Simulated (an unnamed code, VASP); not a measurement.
# Two plane-wave programs on GaP

File INCAR:

```
SYSTEM = GaP
PREC     = Accurate       ! precision mode
ENCUT    = 520            ! plane-wave cutoff, eV
EDIFF    = 1E-7           ! SCF threshold, eV
ISMEAR   = 0              ! smearing method
SIGMA    = 0.05           ! smearing width, eV
LREAL    = .False.        ! projectors in reciprocal space
LASPH    = .True.         ! aspherical terms in the spheres
NELM     = 80             ! most SCF steps
ALGO     = Normal         ! electronic algorithm
ISIF     = 2              ! what is computed and relaxed
LWAVE    = .False.        ! write WAVECAR
LCHARG   = .True.         ! write CHGCAR
GGA      = CA             ! functional
LELF     = .True.         ! ELF
LVHAR    = .True.       
NBANDS   = 26             ! bands
```

KPOINTS

```
Automatic mesh
0
Gamma
  9 9 9
  0 0 0
```

The input POSCAR:

```
GaP
1.0
    1.9360138378      1.1177581104      6.0508176487
   -1.9360138378      1.1177581104      6.0508176487
    0.0000000000     -2.2355162208      6.0508176487
Ga P
2 2
Direct
    0.4359784395      0.4359784395      0.4359784395
    0.5640215605      0.5640215605      0.5640215605
    0.0580350955      0.0580350955      0.0580350955
    0.9419649045      0.9419649045      0.9419649045
```

Input for the unnamed code:

```yaml
crystal:
  lattice:
    - [1.9360138378, 1.1177581104, 6.0508176487]
    - [-1.9360138378, 1.1177581104, 6.0508176487]
    - [0.0, -2.2355162208, 6.0508176487]
  atoms:
    - { symbol: Ga, position: [0.4359784395, 0.4359784395, 0.4359784395] }
    - { symbol: Ga, position: [0.5640215605, 0.5640215605, 0.5640215605] }
    - { symbol: P, position: [0.0580350955, 0.0580350955, 0.0580350955] }
    - { symbol: P, position: [0.9419649045, 0.9419649045, 0.9419649045] }
basis:
  ecutwfc: 420
kpoints:
  mp_grid: { grid: [9, 9, 9] }
hamiltonian:
  xc: lda
  pseudopotentials: { kind: paw, paw: { folder: soft_1 } }
scf:
  occupations: { method: gaussian, width: 0.05 }
output:
  forces: true
  stress: true
  eigenvalues: true
```

Alike in both runs: task single point; functional LDA; k mesh 9 × 9 × 9; occupations gaussian, width 0.05 eV; no spin polarisation.

|  | VASP | unnamed code |
| --- | --- | --- |
| version | VASP 6.6.1 | unnamed code |
| potentials or method | VASP PAW LDA potentials, release 64 (Ga_d, P) | scalar-relativistic, plane waves, PAW |
| plane-wave cutoff (eV) | 520 | 420 |
| valence electrons in the cell | 36 | 36 |

VASP gave:

* gap on the k mesh at the Fermi level (eV): 0.67
* least direct gap on the mesh (eV): 0.67
* pressure (GPa): 1.1
* traceless stress, the component that is largest in VASP (GPa): 9.24
* rms of the force components (eV/Å): 0.456

**Question.** Estimate the unnamed code's values.

**Answer.** gap on the k mesh at the Fermi level (eV): 0.66; least direct gap on the mesh (eV): 0.66; pressure (GPa): 1.0; traceless stress, the component that is largest in VASP (GPa): 9.30; rms of the force components (eV/Å): 0.474.

The unnamed code warns that its potentials were made for another functional, while VASP's fit it. LDA's correlation is that of Perdew and Zunger in VASP and of Perdew and Wang (1992) in the unnamed code. Atom by atom the forces differ by 0.023 eV/Å (rms over components).

Run times:

- unnamed code: 8.1 s of wall time on 1 thread of an Intel Xeon Platinum 8259CL (Skylake/Cascade Lake), started by `dft run input.yaml --threads 1 --pin off --max-ram 2048MiB --backend cpu --events-out ev --progress --plain --runs-dir out`.

Each run was timed once on a host shared with other jobs, which can slow it. A time includes anything else that the run computed. The unnamed code was a development build.
